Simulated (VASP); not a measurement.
Set up this calculation in VASP 6.6.1, as the native input.

| Item | Value |
| --- | --- |
| Task | single point |
| Functional | PBEsol |
| Potentials or basis | VASP PAW PBE potentials, release 64 (Mo_sv) |
| Cutoff | 520 eV |
| k mesh | 26 × 26 × 26 |
| Occupations | gaussian, width 0.15 eV |
| Spin | no spin polarisation |
| Dipole correction | no |
| Further INCAR settings | ALGO = Fast; EDIFF = 1e-06; NBANDS = 13 |

The structure of Mo lies in POSCAR:

```
Mo
1.0
   -1.6428860985      1.6428860985      1.6428860985
    1.6428860985     -1.6428860985      1.6428860985
    1.6428860985      1.6428860985     -1.6428860985
Mo
1
Direct
    0.0000000000      0.0000000000      0.0000000000
```

This cell differs from its parent crystal: strain +0.050 along x and y, +0.050 along z.

One way to write it, as run:

INCAR

```
ALGO = Fast ; EDIFF = 1E-6
ENCUT = 520 ; GGA = PS
ISIF = 2 ; ISMEAR = 0
LASPH = True ; LCHARG = False
LREAL = False ; LWAVE = False
NBANDS = 13 ; NELM = 60
PREC = Accurate ; SIGMA = 0.15
```

KPOINTS

```
k-points
0
Gamma
  26 26 26
```

Potentials or basis: VASP PAW PBE potentials, release 64 (Mo_sv).

Launch:

```console
$ cat potpaw_PBE.64/Mo_sv/POTCAR > POTCAR
$ mpirun -np 1 vasp_std > vasp.out
```

It gave:

| Item | Value |
| --- | --- |
| Pressure | -29.6 GPa |
| Band gap on the k mesh | zero (bands 7 and 8 overlap by 4.48 eV) |

Caveat: the cell differs from its parent crystal (strain +0.050 along x and y, +0.050 along z); the cell stands under tension; the PAW data sets were made with another functional, which shifts forces and pressure a little.

Run time: 2.5 min on 1 thread of Intel Xeon 8259CL (shared host), peak memory 0.23 GiB.
